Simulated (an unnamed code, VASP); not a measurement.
**One calculation of Bi3P2, two programs**

```
Bi P
1.0
     3.18692    1.83997    7.92404
    -3.18692    1.83997    7.92404
     0.00000   -3.67994    7.92404
Bi P
6 4
Direct
  0.60047 0.89953 0.25000
  0.25000 0.60047 0.89953
  0.89953 0.25000 0.60047
  0.39953 0.10047 0.75000
  0.75000 0.39953 0.10047
  0.10047 0.75000 0.39953
  0.32250 0.32250 0.32250
  0.17750 0.17750 0.17750
  0.67750 0.67750 0.67750
  0.82250 0.82250 0.82250
```

Alike in both runs: functional PBE; k mesh 6 × 6 × 6; occupations gaussian, width 0.1 eV; no spin polarisation.

The unnamed code relaxed the structure, and its values are those at the end. VASP's run is a single point on that final structure, the one shown.

|  | VASP | unnamed code |
| --- | --- | --- |
| version | VASP 6.6.1 | unnamed code |
| potentials or method | VASP PAW PBE potentials, release 64 (Bi_d, P) | scalar-relativistic, plane waves, PAW |
| plane-wave cutoff (eV) | 520 | 420 |
| valence electrons in the cell | 110 | 110 |

```tsv
	VASP	unnamed code	unnamed code less VASP
gap on the k mesh at the Fermi level (eV)	none	none	-
pressure (GPa)	0.0	0.0	+0.05
```

A gap of «none» marks a metal or a gap that the smearing closes. With one functional, cell and mesh, what is left measures potentials, basis and numerics.

Neither program's run includes spin-orbit coupling.

Run times:

- unnamed code: 9.8 min of wall time on 1 thread of an Intel Xeon Platinum 8259CL (Skylake/Cascade Lake), started by `dft run input.yaml --threads 1 --pin off --max-ram 2560MiB --backend cpu --events-out ev --progress --plain --runs-dir out`.

Each run was timed once on a host shared with other jobs, which can slow it. The unnamed code's time covers its whole relaxation, of 12 steps. The unnamed code was a development build. These times show the scale of the cost.
